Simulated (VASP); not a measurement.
# B16As15H (a cell with a defect) in VASP: relaxation of the atoms with PBE

Aim: the relaxation of the atoms of B16As15H (a cell with a defect) with PBE.

Everything below comes from runs of VASP 6.6.1. Logs are shortened: lines on timing, memory, paths and dates and some standing lists are left out, and cuts for length are marked.

## (1) The cell of the first run

The cell holds a defect, 32 atoms: a = 8.330 Å, b = 8.330 Å, c = 8.330 Å, α = 109.47°, β = 109.47°, γ = 109.47°.

## (2) Relaxation of the atoms, PBE

INCAR

```
SYSTEM = B16As15H
PREC = Accurate
ENCUT = 450
EDIFF = 1E-7
ISMEAR = -1
SIGMA = 0.01
LREAL = Auto
LASPH = .True.
NELM = 120
ALGO = Normal
ISIF = 2
LWAVE = .False.
LCHARG = .False.
GGA = PE
IBRION = 2
NSW = 100
EDIFFG = -0.03
NELECT = 122.0
GGA_COMPAT = .False.
NELMIN = 4
```

KPOINTS

```
Automatic mesh
0
Gamma
  1 1 1
  0.25 0.25 0.25
```

POSCAR

```
B16As15H
1.0
   -4.8093418000      4.8093418000     -4.8093418000
    4.8093418000      4.8093418000      4.8093418000
    4.8093418000     -4.8093418000     -4.8093418000
B As H
16 15 1
Direct
    0.0000000000      0.0000000000      0.7500000000
    0.0000000000      0.2500000000      0.5000000000
    0.0000000000      0.5000000000      0.2500000000
    0.0000000000      0.7500000000      0.0000000000
    0.2500000000      0.0000000000      0.5000000000
    0.2500000000      0.2500000000      0.2500000000
    0.2500000000      0.5000000000      0.0000000000
    0.2500000000      0.7500000000      0.7500000000
    0.5000000000      0.0000000000      0.2500000000
    0.5000000000      0.2500000000      0.0000000000
    0.5000000000      0.5000000000      0.7500000000
    0.5000000000      0.7500000000      0.5000000000
    0.7500000000      0.0000000000      0.0000000000
    0.7500000000      0.2500000000      0.7500000000
    0.7500000000      0.5000000000      0.5000000000
    0.7500000000      0.7500000000      0.2500000000
    0.0000000000      0.0000000000      0.0000000000
    0.0000000000      0.2500000000      0.7500000000
    0.0000000000      0.5000000000      0.5000000000
    0.0000000000      0.7500000000      0.2500000000
    0.2500000000      0.0000000000      0.7500000000
    0.2500000000      0.2500000000      0.5000000000
    0.2500000000      0.5000000000      0.2500000000
    0.2500000000      0.7500000000      0.0000000000
    0.5000000000      0.0000000000      0.5000000000
    0.5000000000      0.2500000000      0.2500000000
    0.5000000000      0.5000000000      0.0000000000
    0.5000000000      0.7500000000      0.7500000000
    0.7500000000      0.0000000000      0.2500000000
    0.7500000000      0.2500000000      0.0000000000
    0.7500000000      0.7500000000      0.5000000000
    0.7500000000      0.5000000000      0.7500000000
```

Potentials or basis: VASP PAW PBE potentials, release 64 (B, As, H).

Launch:

```console
$ cat potpaw_PBE.64/B/POTCAR potpaw_PBE.64/As/POTCAR potpaw_PBE.64/H/POTCAR > POTCAR
$ mpirun -np 1 vasp_std > vasp.out
```

OUTCAR:

```text
SYSTEM = B16As15H
   PREC = Accurate
   ENCUT = 450
   EDIFF = 1E-7
   ISMEAR = -1
   LREAL = Auto
   LASPH = .True.
   NELM = 120
   ISIF = 2
   GGA = PE
   IBRION = 2
   NSW = 100
   EDIFFG = -0.03
   NELECT = 122.0
   NELMIN = 4

 ion  position               nearest neighbor table
   1  0.000  0.000  0.750-  17 2.08  18 2.08  21 2.08  31 2.08
   2  0.000  0.250  0.500-  18 2.08  19 2.08  22 2.08  29 2.08
   3  0.000  0.500  0.250-  19 2.08  20 2.08  23 2.08  30 2.08
   4  0.000  0.750  0.000-  17 2.08  20 2.08  24 2.08
   5  0.250  0.000  0.500-  20 2.08  21 2.08  22 2.08  25 2.08
   6  0.250  0.250  0.250-  17 2.08  22 2.08  23 2.08  26 2.08
   7  0.250  0.500  0.000-  18 2.08  23 2.08  24 2.08  27 2.08
   8  0.250  0.750  0.750-  19 2.08  21 2.08  24 2.08  28 2.08
   9  0.500  0.000  0.250-  24 2.08  25 2.08  26 2.08  29 2.08
  10  0.500  0.250  0.000-  21 2.08  26 2.08  27 2.08  30 2.08
  11  0.500  0.500  0.750-  22 2.08  27 2.08  28 2.08
  12  0.500  0.750  0.500-  23 2.08  25 2.08  28 2.08  31 2.08
  13  0.750  0.000  0.000-  17 2.08  28 2.08  29 2.08  30 2.08
  14  0.750  0.250  0.750-  18 2.08  25 2.08  30 2.08
  15  0.750  0.500  0.500-  19 2.08  26 2.08  31 2.08
  16  0.750  0.750  0.250-  20 2.08  27 2.08  29 2.08  31 2.08
  17  0.000  0.000  0.000-   1 2.08   4 2.08   6 2.08  13 2.08
  18  0.000  0.250  0.750-   1 2.08   2 2.08   7 2.08  14 2.08
  19  0.000  0.500  0.500-   2 2.08   3 2.08   8 2.08  15 2.08
  20  0.000  0.750  0.250-   3 2.08   4 2.08   5 2.08  16 2.08
  21  0.250  0.000  0.750-   1 2.08   5 2.08   8 2.08  10 2.08
[... 8 lines left out ...]
  30  0.750  0.250  0.000-   3 2.08  10 2.08  13 2.08  14 2.08
  31  0.750  0.750  0.500-   1 2.08  12 2.08  15 2.08  16 2.08
  32  0.750  0.500  0.750-

  LATTYP: Found a body centered cubic cell.
 ALAT       =     9.6186836000

  Lattice vectors:

 A1 = (  -4.8093418000,   4.8093418000,  -4.8093418000)
 A2 = (   4.8093418000,   4.8093418000,   4.8093418000)
 A3 = (   4.8093418000,  -4.8093418000,  -4.8093418000)

Analysis of symmetry for initial positions (statically):
=====================================================================
 Subroutine PRICEL returns:
 Original cell was already a primitive cell.

 Routine SETGRP: Setting up the symmetry group for a
 body centered cubic supercell.

 Subroutine GETGRP returns: Found 24 space group operations
 (whereof  2 operations were pure point group operations)
 out of a pool of 48 trial point group operations.

The static configuration has the point symmetry C_1h.
 The point group associated with its full space group is T_d .

Analysis of symmetry for dynamics (positions and initial velocities):
=====================================================================
 Subroutine PRICEL returns:
 Original cell was already a primitive cell.

 Routine SETGRP: Setting up the symmetry group for a
 body centered cubic supercell.

 Subroutine GETGRP returns: Found 24 space group operations
 (whereof  2 operations were pure point group operations)
 out of a pool of 48 trial point group operations.

The dynamic configuration has the point symmetry C_1h.
 The point group associated with its full space group is T_d .

 Subroutine INISYM returns: Found 24 space group operations
 (whereof  2 operations are pure point group operations),
 and found     1 'primitive' translations

----------------------------------------------------------------------------------------

                                     Primitive cell

  volume of cell :     444.9559

  direct lattice vectors                    reciprocal lattice vectors
    -4.809341800  4.809341800 -4.809341800     0.000000000  0.103964330 -0.103964330
     4.809341800  4.809341800  4.809341800     0.103964330  0.103964330  0.000000000
     4.809341800 -4.809341800 -4.809341800     0.103964330  0.000000000 -0.103964330

  length of vectors
     8.330024349  8.330024349  8.330024349     0.147027766  0.147027766  0.147027766

  position of ions in fractional coordinates (direct lattice)
     0.000000000  0.000000000  0.750000000
     0.000000000  0.250000000  0.500000000
     0.000000000  0.500000000  0.250000000
     0.000000000  0.750000000  0.000000000
     0.250000000  0.000000000  0.500000000
     0.250000000  0.250000000  0.250000000
[... 24 lines left out ...]
     0.750000000  0.750000000  0.500000000
     0.750000000  0.500000000  0.750000000

  ion indices of the primitive-cell ions
   primitive index   ion index
                 1           1
                 2           2
                 3           3
                 4           4
                 5           5
                 6           6
[... 24 lines left out ...]
                31          31
                32          32

----------------------------------------------------------------------------------------

 KPOINTS: Automatic mesh

Automatic generation of k-mesh.
 Grid dimensions read from file:
 generate k-points for:    1    1    1

 Generating k-lattice:

  Cartesian coordinates                     Fractional coordinates (reciprocal lattice)
     0.000000000  0.103964330 -0.103964330     1.000000000  0.000000000  0.000000000
     0.103964330  0.103964330  0.000000000     0.000000000  1.000000000  0.000000000
     0.103964330  0.000000000 -0.103964330     0.000000000  0.000000000  1.000000000

  Length of vectors
     0.147027766  0.147027766  0.147027766

  Shift w.r.t. Gamma in fractional coordinates (k-lattice)
     0.250000000  0.250000000  0.250000000

 Subroutine IBZKPT returns following result:
 ===========================================

 Found      1 irreducible k-points:

 Following reciprocal coordinates:
            Coordinates               Weight
  0.250000  0.250000  0.250000      2.000000
   k-points           NKPTS =      1   k-points in BZ     NKDIM =      1   number of bands    NBANDS=     78
   number of dos      NEDOS =    301   number of ions     NIONS =     32
   total plane-waves  NPLWV = 216000
   dimension x,y,z NGX =    60 NGY =   60 NGZ =   60
   dimension x,y,z NGXF=   120 NGYF=  120 NGZF=  120
   ions per type =              16  15   1
   NGX,Y,Z   is equivalent  to a cutoff of  11.97, 11.97, 11.97 a.u.
   NGXF,Y,Z  is equivalent  to a cutoff of  23.95, 23.95, 23.95 a.u.
 SYSTEM =  B16As15H
   PREC   = accura    normal or accurate (medium, high low for compatibility)
   ISTART =      0    job   : 0-new  1-cont  2-samecut
   ICHARG =      2    charge: 1-file 2-atom 10-const
   ISPIN  =      1    spin polarized calculation?
   LNONCOLLINEAR =      F non collinear calculations
   LSORBIT =      F    spin-orbit coupling
   LASPH  =      T    aspherical Exc in radial PAW
   ENCUT  =  450.0 eV  33.07 Ry    5.75 a.u.  14.41 14.41 14.41*2*pi/ulx,y,z
   NELM   =    120;   NELMIN=  4; NELMDL= -5     # of ELM steps
   EDIFF  = 0.1E-06   stopping-criterion for ELM
   LREAL  =      T    real-space projection
   EDIFFG = -.3E-01   stopping-criterion for IOM
   NSW    =    100    number of steps for IOM
   IBRION =      2    ionic relax: 0-MD 1-quasi-New 2-CG
   NFREE  =      1    steps in history (QN), initial steepest desc. (CG)
   ISIF   =      2    stress and relaxation
   ISYM   =      2    0-nonsym 1-usesym 2-fastsym
   POTIM  = 0.5000    time-step for ionic-motion
   TEBEG  =    0.0;   TEEND  =   0.0 temperature during run
   PSTRESS=    0.0 pullay stress
   NELECT =     122.0000    total number of electrons
   NUPDOWN=      -1.0000    fix difference up-down
   EMIN   =  10.00;   EMAX   =-10.00  energy-range for DOS
   EFERMI =   0.00;   METHOD = LEGACY
   ISMEAR =    -1;   SIGMA  =   0.01  broadening in eV -4-tet -1-fermi 0-gaus
   EFERMI_NEDOS =   21; number of points for ismear=-14 and -15
   IALGO  =     38    algorithm
   IMIX   =      4    mixing-type and parameters
     AMIX     =   0.40;   BMIX     =  1.00
     AMIX_MAG =   1.60;   BMIX_MAG =  1.00
  volume/ion in A,a.u.               =      13.90        93.83
  Fermi-wavevector in a.u.,A,eV,Ry     =   1.063545  2.009808 15.389925  1.131128
  Thomas-Fermi vector in A             =   2.199033
   LORBIT       =      0    0 simple, 1 ext, 2 COOP (PROOUT), +10 PAW based schemes
   GGA     = PE    functional components
   LHFCALC =     F    Hartree Fock is set to
   AEXX    =    0.0000 exact exchange contribution
   IVDW    =     0    specifies the selected vdW correction
   LEPSILON=     F    determine dielectric tensor
   LRPA    =     F    only Hartree local field effects (RPA)
 conjugate gradient relaxation of ions
 non-spin polarized calculation
  energy-cutoff  :      450.00
  volume of cell :      444.96
 maximum number of plane-waves:      9700
 NGX is ok and might be reduce to    60
   NGX = 29   NGY = 29   NGZ = 29

--------------------------------------- Ionic step        1  -------------------------------------------

 number of electron     122.0000024 magnetization

 Free energy of the ion-electron system (eV)
  ---------------------------------------------------
  ext. energy  EPLUGINS =         0.00000000
  ---------------------------------------------------
  free energy    TOTEN  =      -185.23560257 eV

  energy without entropy =     -185.23560257  energy(sigma->0) =     -185.23560257

------------------------ aborting loop because EDIFF is reached ----------------------------------------

  FORCE on cell =-STRESS in cart. coord.  units (eV):
  Direction    XX          YY          ZZ          XY          YZ          ZX
  --------------------------------------------------------------------------------------
  -------------------------------------------------------------------------------------
  Total      -22.3137017    -22.3137017    -22.3137017     -0.0000000     -0.0000000     -0.0000000
  in kB      -80.3461891    -80.3461891    -80.3461891     -0.0000000     -0.0000000     -0.0000000
  external PRESSURE =     -80.3461891 kB  Pullay stress =       0.0000000 kB
[... 447 lines left out ...]
  energy  without entropy=     -185.6945688864  energy(sigma->0) =     -185.69456889

--------------------------------------- Ionic step        8  -------------------------------------------

 number of electron     122.0000005 magnetization

 Free energy of the ion-electron system (eV)
  ---------------------------------------------------
  ext. energy  EPLUGINS =         0.00000000
  ---------------------------------------------------
  free energy    TOTEN  =      -185.69915507 eV

  energy without entropy =     -185.69915507  energy(sigma->0) =     -185.69915507

 E-fermi :   4.6857     XC(G=0): -10.2493

 val. band max:        4.3804350042   @ k =   0.2500   0.2500   0.2500
 cond. band min:       6.2639924031   @ k =   0.2500   0.2500   0.2500
 fundamental gap:      1.8835573989
 Fermi energy:         4.6856640304

 k-point     1 :       0.2500    0.2500    0.2500
  band No.  band energies     occupation
      1      -8.6971      2.00000
      2      -8.6971      2.00000
      3      -8.6971      2.00000
      4      -8.3560      2.00000
      5      -6.5218      2.00000
      6      -6.5218      2.00000
[... 65 lines left out ...]
     72       8.2505      0.00000
     73       8.2505      0.00000
 [bands above 73 left out]

------------------------ aborting loop because EDIFF is reached ----------------------------------------

  FORCE on cell =-STRESS in cart. coord.  units (eV):
  Direction    XX          YY          ZZ          XY          YZ          ZX
  --------------------------------------------------------------------------------------
  -------------------------------------------------------------------------------------
  Total      -19.0335347    -19.0335347    -19.0335347      0.0000000      0.0000000      0.0000000
  in kB      -68.5351091    -68.5351091    -68.5351091      0.0000000      0.0000000      0.0000000
  external PRESSURE =     -68.5351091 kB  Pullay stress =       0.0000000 kB
[... 47 lines left out ...]
  FREE ENERGIE OF THE ION-ELECTRON SYSTEM (eV)
  ---------------------------------------------------
  free  energy   TOTEN  =      -185.6991550742 eV

  energy  without entropy=     -185.6991550742  energy(sigma->0) =     -185.69915507

 reached required accuracy - stopping structural energy minimisation
```

Run time: 11 min. Hardware: 1 thread of Oxide Virtual Turin-like, shared host; peak memory 0.52 GiB.

Results:

| Property | Result |
| --- | --- |
| Free energy | -185.6992 eV |
| Energy gained by relaxing | 14.5 meV/atom |
| Ionic steps | 8 |
| Largest force after relaxing | 0.030 eV/Å |

Forces in eV/Å, atoms in the order of the input:
```
B   -0.005 -0.029 -0.005
B    0.029 -0.005  0.005
B   -0.005  0.005  0.029
B    0.013  0.013 -0.013
B    0.005  0.029 -0.005
B    0.005  0.005 -0.029
B    0.005 -0.005  0.029
B    0.005 -0.029  0.005
B    0.029  0.005 -0.005
B   -0.005  0.029  0.005
B    0.013 -0.013  0.013
B   -0.005 -0.005 -0.029
B   -0.029 -0.005 -0.005
B   -0.013 -0.013 -0.013
B   -0.013  0.013  0.013
B   -0.029  0.005  0.005
As   0.003  0.003 -0.029
As  -0.003 -0.029 -0.003
As  -0.003  0.003  0.029
As   0.003  0.029 -0.003
As   0.000  0.000  0.000
As   0.029 -0.003  0.003
As   0.000  0.000  0.000
As   0.029  0.003 -0.003
As  -0.003 -0.003 -0.029
As  -0.003  0.029  0.003
As   0.003 -0.003  0.029
As   0.003 -0.029  0.003
As   0.000  0.000  0.000
As  -0.029 -0.003 -0.003
As  -0.029  0.003  0.003
H    0.000  0.000  0.000
```

The path:
```csv
step,energy change (eV),largest force (eV/Å),pressure (GPa)
1,0.0000,1.0406,-8.03
2,-0.3016,0.5333,-7.60
3,-0.3028,0.5632,-7.63
4,-0.3819,0.3426,-7.42
5,-0.4076,0.2843,-7.18
6,-0.4536,0.0958,-6.99
7,-0.4590,0.0821,-6.90
8,-0.4636,0.0300,-6.85
```

Final structure:
```xyz
32
Lattice="-4.8093 4.8093 -4.8093 4.8093 4.8093 4.8093 4.8093 -4.8093 -4.8093" Properties=species:S:1:pos:R:3 pbc="T T T"
B     8.4134    1.2031    1.1994
B    -1.2031    3.6041   -6.0087
B     3.6041    1.2053    1.2015
B     3.7023    3.7023    3.5117
B     1.2053   -1.2031   -3.6100
B     1.2053    1.2053   -1.2015
B     1.2053    3.6041    1.2015
B     6.0146    1.2031   -1.1994
B    -1.2031    1.2053   -3.6100
B     3.6041   -1.2031   -6.0087
B     3.7023    1.1070   -3.5117
B     3.6041    3.6041   -1.2015
B     1.2031    8.4134    1.1994
B     1.1070    1.1070   -6.1070
B     1.1070    3.7023   -3.5117
B     1.2031    6.0146   -1.1994
As    4.8049    4.8049   -4.7817
As    4.8138   -2.3770   -2.4003
As    4.8138   -0.0044   -0.0276
As   -0.0044    7.1864   -2.4003
As    2.4047   -2.4047   -4.8093
As    2.3770    0.0044   -2.4091
As    2.4047    2.4047    0.0000
As    7.1864   -0.0044   -2.4003
As    0.0044    0.0044   -4.7817
As    0.0044    2.3770   -2.4091
As   -0.0044    4.8138   -0.0276
As    4.8049    2.4323   -2.4091
As   -2.4047    2.4047   -4.8093
As   -2.3770    4.8138   -2.4003
As    2.4323    4.8049   -2.4091
H     2.4047    2.4047   -4.8093
```

Caveat: the k points lie up to 0.92 Å⁻¹ apart, too coarse for converged energies, forces and pressures; the cell carries a net charge on a neutralising background, which shifts energy and pressure; the cell is charged against a uniform background, so pressure and absolute levels hang on convention.
